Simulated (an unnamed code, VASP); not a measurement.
**One calculation of Y5F, two programs**

```
Y F
1.0
     4.03855    4.03201   -2.52490
    -4.03473    4.02967    2.52716
     4.03505   -4.02657    7.57657
Y F
10 2
Direct
  0.60023 0.55108 0.34942
  0.59971 0.05108 0.84918
  0.39996 0.94872 0.15067
  0.40042 0.44846 0.65053
  0.20214 0.85114 0.45051
  0.20173 0.35084 0.95027
  0.79761 0.64918 0.04953
  0.79809 0.14922 0.54992
  0.99985 0.25007 0.24998
  0.99981 0.75005 0.74981
  0.99989 0.00029 0.00006
  0.00058 0.49988 0.50011
```

Change from the starting cell: cell x2, atoms moved at random (sigma 0.05 Å) and cell strained at random (1.5 %), then relaxed without symmetry.

Alike in both runs: functional PBE; k mesh 4 × 4 × 4; occupations gaussian, width 0.2 eV; no spin polarisation.

The unnamed code relaxed the structure, and its values are those at the end. VASP's run is a single point on that final structure, the one shown.

|  | VASP | unnamed code |
| --- | --- | --- |
| version | VASP 6.6.1 | unnamed code |
| potentials or method | VASP PAW PBE potentials, release 64 (Y_sv, F) | scalar-relativistic, plane waves, PAW |
| plane-wave cutoff (eV) | 520 | 420 |
| valence electrons in the cell | 124 | 124 |

|  | VASP | unnamed code | unnamed code less VASP |
| --- | --- | --- | --- |
| gap on the k mesh at the Fermi level (eV) | none | none | - |
| pressure (GPa) | -0.1 | 0.0 | +0.11 |
| rms of the force components (eV/Å) | 0.006 | 0.008 | +0.0023 |

A gap of «none» marks a metal or a gap that the smearing closes. The functional is the same, so the differences come from potentials, cutoffs and numerics.

Cost of the runs:

|  | unnamed code | VASP |
| --- | --- | --- |
| wall time | 6.7 min | not given |
| run on | 1 thread | 1 core |
| processor | Arm Neoverse V2 | AMD EPYC 7R13 |
| launch command | `dft run input.yaml --threads 1 --pin off --max-ram 2560MiB --backend cpu --events-out ev --progress --plain --runs-dir out` | `mpirun -np 1 vasp_std > vasp.out` |

Each run was timed once on a shared host, so it is rough. The unnamed code's time covers its whole relaxation, of 4 steps. The unnamed code was a development build.
